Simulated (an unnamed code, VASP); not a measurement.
**Al in VASP and in the unnamed code**

POSCAR

```
Al
1.0
   -1.5759003900      1.6569236100      1.6579838500
    1.4794763400     -1.5976414500      1.5022776300
    1.6144548200      1.6361958800     -1.5987016800
Al
1
Direct
    0.0000000000      0.0000000000      0.0000000000
```

The input INCAR.step1:

```
  PREC = Accurate
  ENCUT = 520
  EDIFF = 1E-5
  ISMEAR = -1
  SIGMA = 0.05
  LREAL = False
  LASPH = True
  NELM = 100
  ALGO = Normal
  ISIF = 2
  LWAVE = True
  LCHARG = False
  NBANDS = 8
  GGA = PE
```

File INCAR.step2:

```
  PREC = Accurate
  ENCUT = 520
  EDIFF = 1E-6
  ISMEAR = -1
  SIGMA = 0.05
  LREAL = False
  LASPH = True
  NELM = 100
  ALGO = Normal
  ISIF = 2
  LWAVE = False
  LCHARG = False
  GGA = PE
  LHFCALC = True
  AEXX = 1.0
  ALDAC = 0.0
  AGGAC = 0.0
  PRECFOCK = Normal
  NBANDS = 8
  ISTART = 1
```

The input KPOINTS:

```
Automatic mesh
0
Gamma
  6 6 6
```

input

```
crystal:
  lattice:
    - [-1.57590039, 1.65692361, 1.65798385]
    - [1.47947634, -1.59764145, 1.50227763]
    - [1.61445482, 1.63619588, -1.59870168]
  atoms:
    - { symbol: Al, position: [0.0, 0.0, 0.0] }
hamiltonian:
  xc: hf
  pseudopotentials: { kind: paw }
kpoints:
  mp_grid: { grid: [6, 6, 6] }
scf:
  occupations: { method: fermi_dirac, width: 0.05 }
output:
  forces: true
  stress: true
  eigenvalues: true
  write_density: true
  write_potential: true
  elf: true
  volumetric_format: npy
```

Change from the starting cell: cell sheared at random, sigma 0.03, atoms nudged by 0.01 Å.

Alike in both runs: task single point; functional HF; k mesh 6 × 6 × 6; occupations fermi-dirac, width 0.05 eV; no spin polarisation.

|  | VASP | unnamed code |
| --- | --- | --- |
| version | VASP 6.6.1 | unnamed code |
| potentials or method | VASP PAW PBE potentials, release 64 (Al) | unnamed-code PAW |
| plane-wave cutoff (eV) | 520 | 420 |
| valence electrons in the cell | 3 | 3 |

```csv
,VASP,unnamed code,unnamed code less VASP
gap on the k mesh at the Fermi level (eV),none,none,-
pressure (GPa),19.2,10.4,-8.78
"traceless stress, the component that is largest in VASP (GPa)",7.37,7.41,+0.048
```

VASP's potentials were made for PBE, not for HF. A gap of «none» marks a metal or a gap that the smearing closes. The functional is the same, so the differences come from potentials, cutoffs and numerics.

The k mesh is coarse, so the values compare programs but aren't converged.

Cost of the runs:

|  | VASP | unnamed code |
| --- | --- | --- |
| wall time | not given | 17 s |
| run on | 1 core | 2 threads |
| processor | Intel Xeon Platinum 8259CL (Skylake/Cascade Lake) | AMD EPYC 7R13 (Zen 3) |
| GPUs | none | 1 NVIDIA H100 GPU |
| launch command | `mpirun -np 1 vasp_std > vasp.out` | not recorded |

Each run was timed once on a host shared with other jobs, which can slow it. A time includes anything else that the run computed. The unnamed code was a development build. These times show the scale of the cost.
